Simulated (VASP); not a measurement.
# LiAcO2 (R-3m) in VASP: a series of runs

Runs on LiAcO2. Level: PBE. Tasks: single point, relaxation of shape and atoms at fixed volume.

Program: VASP 6.6.1. These are calculated values, not measurements. Logs are shortened: lines on timing, memory, paths and dates and some standing lists are left out, and cuts for length are marked.

**1. The cell of the first run**

The structure is trigonal, space group R-3m (No. 166). The conventional cell has a = 3.748 Å, b = 3.748 Å, c = 20.410 Å, α = 90.00°, β = 90.00°, γ = 120.00°. Within 4.1 Å of Li (site symmetry -3m) lie 6 O at 2.98 Å and 6 Li at 3.75 Å and 6 Ac at 4.03 Å. Ac (site symmetry -3m) has 6 O at 2.56 Å within 3.4 Å. O (site symmetry 3m) has 3 Ac at 2.56 Å and 3 Li at 2.98 Å and 3 O at 3.48 Å within 3.5 Å.

**2. Single point, PBE**

INCAR reads:

```
SYSTEM = LiAcO2
PREC     = Accurate       ! precision mode
ENCUT    = 520            ! plane-wave cutoff, eV
EDIFF    = 1E-6           ! SCF threshold, eV
ISMEAR   = 0              ! smearing method
SIGMA    = 0.05           ! smearing width, eV
LREAL    = .FALSE.        ! projectors in reciprocal space
LASPH    = .TRUE.         ! aspherical terms in the spheres
NELM     = 100            ! most SCF steps
ALGO     = Normal         ! electronic algorithm
ISIF     = 2              ! what is computed and relaxed
LWAVE    = .FALSE.        ! write WAVECAR
LCHARG   = .FALSE.        ! write CHGCAR
GGA      = PE             ! functional
NBANDS   = 21             ! bands
```

KPOINTS reads:

```
Automatic mesh
0
G
  6 6 6
  0 0 0
```

POSCAR reads:

```
LiAcO2
1.0
    1.8739971809      1.0819527768      6.8033248799
   -1.8739971809      1.0819527768      6.8033248799
    0.0000000000     -2.1639055538      6.8033248799
Li Ac O
1 1 2
Direct
    0.5000000000      0.5000000000      0.5000000000
    0.0000000000      0.0000000000      0.0000000000
    0.2667000000      0.2667000000      0.2667000000
    0.7333000000      0.7333000000      0.7333000000
```

Potentials or basis: VASP PAW PBE potentials, release 64 (Li_sv, Ac, O).

On the command line:

```
> cat potpaw_PBE.64/Li_sv/POTCAR potpaw_PBE.64/Ac/POTCAR potpaw_PBE.64/O/POTCAR > POTCAR
> mpirun -np 1 vasp_std > vasp.out
```

OUTCAR:

```text
SYSTEM = LiAcO2
   PREC = Accurate
   ENCUT = 520
   EDIFF = 1E-6
   ISMEAR = 0
   LREAL = .FALSE.
   LASPH = .TRUE.
   NELM = 100
   ISIF = 2
   GGA = PE

 ion  position               nearest neighbor table
   1  0.500  0.500  0.500-
   2  0.000  0.000  0.000-   4 2.56   4 2.56   3 2.56   3 2.56   4 2.56   3 2.56
   3  0.267  0.267  0.267-   2 2.56   2 2.56   2 2.56
   4  0.733  0.733  0.733-   2 2.56   2 2.56   2 2.56

  LATTYP: Found a trigonal (rhomboedric) cell.
 ALAT       =     7.1391677853
 COS(alpha) =     0.8621925539

  Lattice vectors:

 A1 = (   1.8739971809,   1.0819527768,   6.8033248799)
 A2 = (  -1.8739971809,   1.0819527768,   6.8033248799)
 A3 = (   0.0000000000,  -2.1639055538,   6.8033248799)

Analysis of symmetry for initial positions (statically):
=====================================================================
 Subroutine PRICEL returns:
 Original cell was already a primitive cell.

 Routine SETGRP: Setting up the symmetry group for a
 trigonal (rhombohedral) supercell.

 Subroutine GETGRP returns: Found 12 space group operations
 (whereof 12 operations were pure point group operations)
 out of a pool of 12 trial point group operations.

The static configuration has the point symmetry D_3d.

Analysis of symmetry for dynamics (positions and initial velocities):
=====================================================================
 Subroutine PRICEL returns:
 Original cell was already a primitive cell.

 Routine SETGRP: Setting up the symmetry group for a
 trigonal (rhombohedral) supercell.

 Subroutine GETGRP returns: Found 12 space group operations
 (whereof 12 operations were pure point group operations)
 out of a pool of 12 trial point group operations.

The dynamic configuration has the point symmetry D_3d.

 Subroutine INISYM returns: Found 12 space group operations
 (whereof 12 operations are pure point group operations),
 and found     1 'primitive' translations

----------------------------------------------------------------------------------------

                                     Primitive cell

  volume of cell :      82.7656

  direct lattice vectors                    reciprocal lattice vectors
     1.873997181  1.081952777  6.803324880     0.266809366  0.154042459  0.048995651
    -1.873997181  1.081952777  6.803324880    -0.266809366  0.154042459  0.048995651
     0.000000000 -2.163905554  6.803324880     0.000000000 -0.308084919  0.048995651

  length of vectors
     7.139167785  7.139167785  7.139167785     0.311956553  0.311956553  0.311956553

  position of ions in fractional coordinates (direct lattice)
     0.500000000  0.500000000  0.500000000
     0.000000000  0.000000000  0.000000000
     0.266700000  0.266700000  0.266700000
     0.733300000  0.733300000  0.733300000

  ion indices of the primitive-cell ions
   primitive index   ion index
                 1           1
                 2           2
                 3           3
                 4           4

----------------------------------------------------------------------------------------

 KPOINTS: Automatic mesh

Automatic generation of k-mesh.
 Grid dimensions read from file:
 generate k-points for:    6    6    6

 Generating k-lattice:

  Cartesian coordinates                     Fractional coordinates (reciprocal lattice)
     0.044468228  0.025673743  0.008165942     0.166666667 -0.000000000  0.000000000
    -0.044468228  0.025673743  0.008165942    -0.000000000  0.166666667  0.000000000
     0.000000000 -0.051347486  0.008165942     0.000000000  0.000000000  0.166666667

  Length of vectors
     0.051992759  0.051992759  0.051992759

  Shift w.r.t. Gamma in fractional coordinates (k-lattice)
     0.000000000  0.000000000  0.000000000

 Subroutine IBZKPT returns following result:
 ===========================================

 Found     32 irreducible k-points:

 Following reciprocal coordinates:
            Coordinates               Weight
  0.000000  0.000000  0.000000      1.000000
  0.166667  0.000000  0.000000      6.000000
  0.333333 -0.000000  0.000000      6.000000
  0.500000  0.000000  0.000000      3.000000
  0.166667  0.166667  0.000000      6.000000
  0.333333  0.166667  0.000000     12.000000
[... 16 lines left out ...]
  0.500000  0.500000  0.166667      6.000000
 -0.333333  0.500000  0.166667     12.000000
 [... further k-points ...]
   k-points           NKPTS =     32   k-points in BZ     NKDIM =     32   number of bands    NBANDS=     21
   number of dos      NEDOS =    301   number of ions     NIONS =      4
   total plane-waves  NPLWV = 157464
   dimension x,y,z NGX =    54 NGY =   54 NGZ =   54
   dimension x,y,z NGXF=   108 NGYF=  108 NGZF=  108
   ions per type =               1   1   2
   NGX,Y,Z   is equivalent  to a cutoff of  12.57, 12.57, 12.57 a.u.
   NGXF,Y,Z  is equivalent  to a cutoff of  25.15, 25.15, 25.15 a.u.
 SYSTEM =  LiAcO2
   PREC   = accura    normal or accurate (medium, high low for compatibility)
   ISTART =      0    job   : 0-new  1-cont  2-samecut
   ICHARG =      2    charge: 1-file 2-atom 10-const
   ISPIN  =      1    spin polarized calculation?
   LNONCOLLINEAR =      F non collinear calculations
   LSORBIT =      F    spin-orbit coupling
   LASPH  =      T    aspherical Exc in radial PAW
   ENCUT  =  520.0 eV  38.22 Ry    6.18 a.u.  13.27 13.27 13.27*2*pi/ulx,y,z
   NELM   =    100;   NELMIN=  2; NELMDL= -5     # of ELM steps
   EDIFF  = 0.1E-05   stopping-criterion for ELM
   LREAL  =      F    real-space projection
   EDIFFG = 0.1E-04   stopping-criterion for IOM
   NSW    =      0    number of steps for IOM
   IBRION =     -1    ionic relax: 0-MD 1-quasi-New 2-CG
   NFREE  =      0    steps in history (QN), initial steepest desc. (CG)
   ISIF   =      2    stress and relaxation
   ISYM   =      2    0-nonsym 1-usesym 2-fastsym
   POTIM  = 0.5000    time-step for ionic-motion
   TEBEG  =    0.0;   TEEND  =   0.0 temperature during run
   PSTRESS=    0.0 pullay stress
   NELECT =      26.0000    total number of electrons
   NUPDOWN=      -1.0000    fix difference up-down
   EMIN   =  10.00;   EMAX   =-10.00  energy-range for DOS
[... 5 lines left out ...]
     AMIX     =   0.40;   BMIX     =  1.00
     AMIX_MAG =   1.60;   BMIX_MAG =  1.00
  volume/ion in A,a.u.               =      20.69       139.63
  Fermi-wavevector in a.u.,A,eV,Ry     =   1.112883  2.103043 16.850922  1.238508
  Thomas-Fermi vector in A             =   2.249462
   LORBIT       =      0    0 simple, 1 ext, 2 COOP (PROOUT), +10 PAW based schemes
   GGA     = PE    functional components
   LHFCALC =     F    Hartree Fock is set to
   AEXX    =    0.0000 exact exchange contribution
   IVDW    =     0    specifies the selected vdW correction
   LEPSILON=     F    determine dielectric tensor
   LRPA    =     F    only Hartree local field effects (RPA)
 non-spin polarized calculation
 Gauss-broadening in eV      SIGMA  =   0.05
  energy-cutoff  :      520.00
  volume of cell :       82.77
 maximum number of plane-waves:      2243
 NGX is ok and might be reduce to    54
   NGX = 27   NGY = 27   NGZ = 27

 number of electron      26.0000003 magnetization

 Free energy of the ion-electron system (eV)
  ---------------------------------------------------
  ext. energy  EPLUGINS =         0.00000000
  ---------------------------------------------------
  free energy    TOTEN  =       -25.07321427 eV

  energy without entropy =      -25.07321427  energy(sigma->0) =      -25.07321427

 E-fermi :   2.1867     XC(G=0):  -8.4855

 val. band max:        1.8374184497   @ k =   0.5000   0.0000   0.0000
 cond. band min:       3.9466717411   @ k =   0.0000   0.0000   0.0000
 fundamental gap:      2.1092532915
 Fermi energy:         2.1866994668

 k-point     1 :       0.0000    0.0000    0.0000
  band No.  band energies     occupation
      1     -44.8059      2.00000
      2     -30.3901      2.00000
      3     -14.2734      2.00000
      4     -13.4635      2.00000
      5      -9.5336      2.00000
      6      -9.5336      2.00000
[... 13 lines left out ...]
     20       9.2996      0.00000
     21      10.4149      0.00000

 k-point     2 :       0.1667    0.0000    0.0000
  band No.  band energies     occupation
      1     -44.8057      2.00000
      2     -30.3488      2.00000
      3     -14.1481      2.00000
      4     -13.7315      2.00000
      5      -9.6668      2.00000
      6      -9.6232      2.00000
[... 13 lines left out ...]
     20       9.9127      0.00000
     21      10.4695      0.00000

 k-point     3 :       0.3333   -0.0000    0.0000
  band No.  band energies     occupation
      1     -44.8054      2.00000
      2     -30.2646      2.00000
      3     -14.3319      2.00000
      4     -13.7487      2.00000
      5     -10.1132      2.00000
      6      -9.9163      2.00000
[... 13 lines left out ...]
     20      10.0622      0.00000
     21      10.6773      0.00000

 k-point     4 :       0.5000    0.0000    0.0000
  band No.  band energies     occupation
      1     -44.8052      2.00000
      2     -30.2216      2.00000
      3     -14.5756      2.00000
      4     -13.5528      2.00000
      5     -10.4352      2.00000
      6     -10.0337      2.00000
[... 13 lines left out ...]
     20       9.9849      0.00000
     21      10.7984      0.00000

 k-point     5 :       0.1667    0.1667    0.0000
  band No.  band energies     occupation
      1     -44.8057      2.00000
      2     -30.3488      2.00000
      3     -14.1494      2.00000
      4     -13.7300      2.00000
      5      -9.6668      2.00000
      6      -9.6231      2.00000
[... 13 lines left out ...]
     20      10.0758      0.00000
     21      10.3738      0.00000

 k-point     6 :       0.3333    0.1667    0.0000
  band No.  band energies     occupation
      1     -44.8055      2.00000
      2     -30.2859      2.00000
      3     -14.0858      2.00000
      4     -13.9667      2.00000
      5     -10.0625      2.00000
      6      -9.6267      2.00000
[... 13 lines left out ...]
     20      10.1469      0.00000
     21      10.3371      0.00000

 k-point     7 :       0.5000    0.1667   -0.0000
  band No.  band energies     occupation
      1     -44.8052      2.00000
      2     -30.2217      2.00000
      3     -14.4012      2.00000
      4     -13.7905      2.00000
      5     -10.3275      2.00000
      6      -9.9064      2.00000
[... 13 lines left out ...]
     20       9.6799      0.00000
     21      10.6199      0.00000
[... 291 lines left out ...]
      1     -44.8055      2.00000
      2     -30.2859      2.00000
      3     -14.0835      2.00000
      4     -13.9703      2.00000
      5     -10.0624      2.00000
      6      -9.6241      2.00000
[... 13 lines left out ...]
     20      10.0811      0.00000
     21      10.5039      0.00000

 k-point    21 :      -0.3333    0.3333    0.1667
  band No.  band energies     occupation
      1     -44.8052      2.00000
      2     -30.2217      2.00000
      3     -14.4013      2.00000
      4     -13.7908      2.00000
      5     -10.3284      2.00000
      6      -9.9056      2.00000
[... 13 lines left out ...]
     20       9.7439      0.00000
     21      10.6126      0.00000

 k-point    22 :      -0.1667    0.3333    0.1667
  band No.  band energies     occupation
      1     -44.8052      2.00000
      2     -30.2217      2.00000
      3     -14.4033      2.00000
      4     -13.7873      2.00000
      5     -10.3290      2.00000
      6      -9.9073      2.00000
[... 13 lines left out ...]
     20       9.6292      0.00000
     21      10.3294      0.00000

 k-point    23 :       0.5000    0.5000    0.1667
  band No.  band energies     occupation
      1     -44.8054      2.00000
      2     -30.2646      2.00000
      3     -14.3339      2.00000
      4     -13.7472      2.00000
      5     -10.1131      2.00000
      6      -9.9165      2.00000
[... 13 lines left out ...]
     20      10.1643      0.00000
     21      10.3348      0.00000

 k-point    24 :      -0.3333    0.5000    0.1667
  band No.  band energies     occupation
      1     -44.8052      2.00000
      2     -30.2217      2.00000
      3     -14.4024      2.00000
      4     -13.7894      2.00000
      5     -10.3296      2.00000
      6      -9.9057      2.00000
[... 13 lines left out ...]
     20       9.8735      0.00000
     21      10.3568      0.00000

 [... further k-points ...]

------------------------ aborting loop because EDIFF is reached ----------------------------------------

  FORCE on cell =-STRESS in cart. coord.  units (eV):
  Direction    XX          YY          ZZ          XY          YZ          ZX
  --------------------------------------------------------------------------------------
  -------------------------------------------------------------------------------------
  Total        0.1926279      0.1926279     -6.4480253      0.0000000      0.0000000      0.0000000
  in kB        3.7288947      3.7288947   -124.8209886      0.0000000      0.0000000      0.0000000
  external PRESSURE =     -39.1210664 kB  Pullay stress =       0.0000000 kB

 VOLUME and BASIS-vectors are now :
 -----------------------------------------------------------------------------
  energy-cutoff  :      520.00
  volume of cell :       82.77
      direct lattice vectors                 reciprocal lattice vectors
     1.873997181  1.081952777  6.803324880     0.266809366  0.154042459  0.048995651
    -1.873997181  1.081952777  6.803324880    -0.266809366  0.154042459  0.048995651
     0.000000000 -2.163905554  6.803324880     0.000000000 -0.308084919  0.048995651

 POSITION                                       TOTAL-FORCE (eV/Angst)
 -----------------------------------------------------------------------------------
      0.00000     -0.00000     10.20499        -0.000000      0.000000     -0.000000
      0.00000      0.00000      0.00000         0.000000      0.000000     -0.000000
      0.00000     -0.00000      5.44334         0.000000      0.000000     -0.001654
      0.00000     -0.00000     14.96663         0.000000     -0.000000      0.001654
 -----------------------------------------------------------------------------------
    total drift:                                0.000000     -0.000000      0.000000

  FREE ENERGIE OF THE ION-ELECTRON SYSTEM (eV)
  ---------------------------------------------------
  free  energy   TOTEN  =       -25.0732142741 eV

  energy  without entropy=      -25.0732142741  energy(sigma->0) =      -25.07321427
```

Run time: 1.9 min. Hardware: 1 thread of Intel Xeon 6975P-C (Granite Rapids), shared host; peak memory 0.42 GiB.

Results:

| Quantity | Value |
| --- | --- |
| Free energy | -25.0732 eV |
| Band gap on the k mesh | 2.11 eV (least direct gap 2.59 eV) |

Caveat: the cutoff is under 1.25 times the usual one of these potentials, so pressure, stress and relaxed cells hold a basis-set (Pulay) error; spin-orbit coupling is left out, which moves the levels of the heavy elements. A k mesh can miss the band edges.

**3. Single point, PBE**

This run uses another cell than the first one, of 16.11 Å³/atom.

INCAR reads:

```
SYSTEM = LiAcO2
  ALGO = Normal
  EDIFF = 1E-6
  ENCUT = 520
  GGA = PE
  ISIF = 2
  ISMEAR = 0
  LASPH = .TRUE.
  LCHARG = .FALSE.
  LREAL = .FALSE.
  LWAVE = .FALSE.
  NBANDS = 21
  NELM = 100
  PREC = Accurate
  SIGMA = 0.05
```

KPOINTS reads:

```
k-points
0
G
  8 8 8
  0 0 0
```

POSCAR reads:

```
LiAcO2
1.0
    1.8961629326      1.0947501794      5.1737507970
   -1.8961629326      1.0947501794      5.1737507970
    0.0000000000     -2.1895003592      5.1737507969
Li Ac O
1 1 2
Direct
    0.5000000000      0.5000000000      0.5000000000
    0.0000000000      0.0000000000      0.0000000000
    0.2524221141      0.2524221141      0.2524221141
    0.7475778859      0.7475778859      0.7475778859
```

Potentials or basis: VASP PAW PBE potentials, release 64 (Li_sv, Ac, O).

On the command line:

```
> cat potpaw_PBE.64/Li_sv/POTCAR potpaw_PBE.64/Ac/POTCAR potpaw_PBE.64/O/POTCAR > POTCAR
> mpirun -np 1 vasp_std > vasp.out
```

It took 89 s on 1 thread of Intel Xeon 6975P-C (Granite Rapids), shared host; peak memory 0.33 GiB.

Results (log left out):

```yaml
Free_energy: -25.9155 eV
Band_gap_on_the_k_mesh: 3.17 eV (least direct gap 3.91 eV)
```

Levels at points of the mesh, in eV from the valence-band top:
```
           k point  band 11  band 12  band 13  band 14  band 15  band 16
(0.00, 0.00, 0.00)    -0.84    -0.84    -0.73     3.17     5.73     6.13
(0.50, 0.00, 0.00)    -1.18    -0.31     0.00     4.24     5.77     6.32
(0.50, 0.50, 0.00)    -0.95    -0.65    -0.55     4.04     6.13     6.31
(0.50, 0.50, 0.50)    -1.85    -0.91    -0.91     4.46     5.97     6.10
```

Caveat: the cutoff is under 1.25 times the usual one of these potentials, so pressure, stress and relaxed cells hold a basis-set (Pulay) error; spin-orbit coupling is left out, which moves the levels of the heavy elements. A k mesh can miss the band edges.

[end of part 1 of 2]
